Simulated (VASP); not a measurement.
A run of VASP 6.6.1 is set up as follows.

The input INCAR:

```
SYSTEM = LiH
ALGO     = Normal         ! electronic algorithm
EDIFF    = 1E-7           ! SCF threshold, eV
EDIFFG   = -0.01          ! ionic threshold
ENCUT    = 750            ! plane-wave cutoff, eV
GGA      = PE             ! functional
GGA_COMPAT= .False.      
IBRION   = 2              ! ionic algorithm
ISIF     = 3              ! what is computed and relaxed
ISMEAR   = 0              ! smearing method
LASPH    = .True.         ! aspherical terms in the spheres
LCHARG   = .False.        ! write CHGCAR
LREAL    = .False.        ! projectors in reciprocal space
LWAVE    = .False.        ! write WAVECAR
NELM     = 120            ! most SCF steps
NELMIN   = 4            
NSW      = 80             ! ionic steps
PREC     = Accurate       ! precision mode
SIGMA    = 0.02           ! smearing width, eV
```

The input KPOINTS:

```
k-points
0
Gamma
  10 10 10
  0 0 0
```

Contents of POSCAR:

```
LiH
1.0
    2.7070338705      0.0000000000      0.0000000000
    0.0000000000      2.7070338705      0.0000000000
    0.0000000000      0.0000000000      2.7070338705
Li H
1 1
Direct
    0.0000000000      0.0000000000      0.0000000000
    0.5000000000      0.5000000000      0.5000000000
```

Potentials or basis: VASP PAW PBE potentials, release 64 (Li_sv, H).

Run with:

```sh
$ cat potpaw_PBE.64/Li_sv/POTCAR potpaw_PBE.64/H/POTCAR > POTCAR
$ mpirun -np 1 vasp_std > vasp.out
```

Problem. Predict the relaxed cell.

Solution. a = 2.505 Å, b = 2.505 Å, c = 2.505 Å, α = 90.00°, β = 90.00°, γ = 90.00°.

Problem. What does it give for the relaxed volume?

Solution. 7.86 Å³/atom.

Problem. Predict the band gap on the k mesh.

Solution. 0.71 eV, indirect (least direct gap 4.21 eV).

Problem. What does it give for the space group after relaxing (to 0.05 Å)?

Solution. Pm-3m (No. 221).

The path:
```
step  energy change (eV)  largest force (eV/Å)  pressure (GPa)  volume (Å³)
   1              0.0000                0.0000           -5.68        19.84
   2             -0.0326                0.0000           -4.81        18.85
   3             -0.0786                0.0000           -2.07        16.77
   4             -0.0220                0.0000            8.83        13.10
   5             -0.0855                0.0000           -0.32        15.87
   6             -0.0857                0.0000            0.01        15.73
```

Caveat: the volume moved by over 15 % at a fixed basis, so the end points are rough. A k mesh can miss the band edges.

Timing: the PBE cell relaxation behind this (2 atoms in its input) took 30 s on one MPI rank of Intel Xeon 8259CL. The host was shared with other jobs.
